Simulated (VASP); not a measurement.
Input of a VASP 6.6.1 run:

The input INCAR:

```
ALGO     = Normal         # electronic algorithm
EDIFF    = 1E-6           # SCF threshold, eV
ENCUT    = 520            # plane-wave cutoff, eV
GGA      = PE             # functional
GGA_COMPAT= F            
ISIF     = 2              # what is computed and relaxed
ISMEAR   = -1             # smearing method
IVDW     = 12             # dispersion correction
LASPH    = T              # aspherical terms in the spheres
LCHARG   = T              # write CHGCAR
LELF     = T              # ELF
LREAL    = Auto         
LVHAR    = T            
LWAVE    = F              # write WAVECAR
NBANDS   = 72             # bands
NELM     = 120            # most SCF steps
PREC     = Accurate       # precision mode
SIGMA    = 0.05           # smearing width, eV
```

KPOINTS

```
k-points
0
Gamma
  1 1 1
```

Contents of POSCAR:

```
H3C2N
1.0
    8.0517480000      0.0000000000      0.0000000000
    0.0000000000      8.0517480000      0.0000000000
    0.0000000000      0.0000000000      8.0517480000
C N H
12 6 18
Direct
    0.9754403640      0.6583663572      0.3066166502
    1.1181795555      0.7691373351      0.2782501390
    0.3585184236      0.0403142274      0.5692055936
    0.2869935820      0.1955600200      0.5034683152
    0.6642408580      0.4476791872      0.6780266844
    0.7392183660      0.5422052454      0.8193127753
    0.5831031970      0.9327912399      0.0984258325
    0.6633466422      1.0377498153      0.2267830538
    0.0863290803      0.2176546012      0.0709659567
   -0.0574782022      0.1896855192     -0.0323283838
    0.4920298052      0.4009936724      0.1189182771
    0.5146832713      0.5182352950      0.2532617762
    1.2164687717      0.8678612396      0.2365573289
    0.2323719023      0.3130997145      0.4399168975
    0.8160960825      0.5937344288      0.9302576285
    0.7319528629      1.1064802326      0.3312075837
   -0.1786568581      0.1690440386     -0.1017418826
    0.5583632275      0.6097061160      0.3582700303
    1.0195798478      0.5522900121      0.3869967118
    0.8761451551      0.7251965660      0.3720806960
    0.9190426725      0.6138418639      0.1887043658
    0.4704195909      0.0138603444      0.4940790497
    0.3894185461      0.0564473702      0.6970660284
    0.2637936508     -0.0570062550      0.5357966991
    0.7409198599      0.4709536364      0.5669452149
    0.6768468164      0.3070016598      0.7065049726
    0.5312138433      0.4831373262      0.6571492302
    0.5880834820      0.9995096717     -0.0245288352
    0.6163382162      0.8059864765      0.0736858630
    0.4507220047      0.9391997862      0.1248921352
    0.0600366529      0.1847176539      0.2044897580
    0.2069985300      0.1617536962      0.0347998969
    0.1186823035      0.3507685536      0.0639985255
    0.4303910157      0.4696619914      0.0129537089
    0.6094453031      0.3463844124      0.0722948607
    0.4166548680      0.3033999574      0.1709318275
```

Potentials or basis: VASP PAW PBE potentials, release 64 (C, N, H).

The run is started by

```console
$ cat potpaw_PBE.64/C/POTCAR potpaw_PBE.64/N/POTCAR potpaw_PBE.64/H/POTCAR > POTCAR
$ mpirun -np 1 vasp_gam > vasp.out
```

What does it give for the largest force?

3.903 eV/Å.

What does it give for the band gap on the k mesh?

6.20 eV.

Forces in eV/Å, atoms in the order of the input:
```
C    0.743 -0.445  0.663
C   -0.843  0.201 -0.810
C   -0.977  0.322 -2.019
C    0.521 -0.760  0.203
C    0.100 -0.603  1.007
C   -0.303 -1.339 -1.225
C   -0.780  2.596 -0.791
C   -0.795 -2.907 -2.481
C    0.675  0.632  0.760
C    3.221  0.121  1.895
C   -0.190  0.842 -0.733
C    1.487  0.718  0.697
N   -0.289 -0.511  0.424
N   -0.209  0.387  0.014
N   -0.068  0.435  0.205
N    0.896  1.370  1.647
N   -2.860 -0.550 -1.890
N   -0.706 -0.512 -0.868
H   -0.401  0.484 -0.608
H    0.098  0.105  0.107
H    0.495  0.130  0.217
H   -0.088 -0.015  0.318
H    0.085 -0.264  0.988
H    0.708  0.339  0.733
H   -0.397  0.092  0.076
H   -0.179  1.649 -0.102
H    0.868 -0.162 -0.031
H    0.473 -0.259  0.689
H    0.790 -0.505  0.599
H   -0.434 -0.415  0.368
H    0.106  0.203 -0.930
H   -0.761 -0.519 -0.185
H   -0.405  0.054  0.247
H    0.189 -0.727  0.648
H   -0.179  0.370  0.341
H   -0.592 -0.557 -0.170
```

Caveat: the k points lie up to 0.78 Å⁻¹ apart.

Timing: the PBE+D3(BJ) single point behind this (36 atoms in its input) took 2.1 min on one MPI rank of Intel Xeon (Emerald Rapids). The host was shared with other jobs.
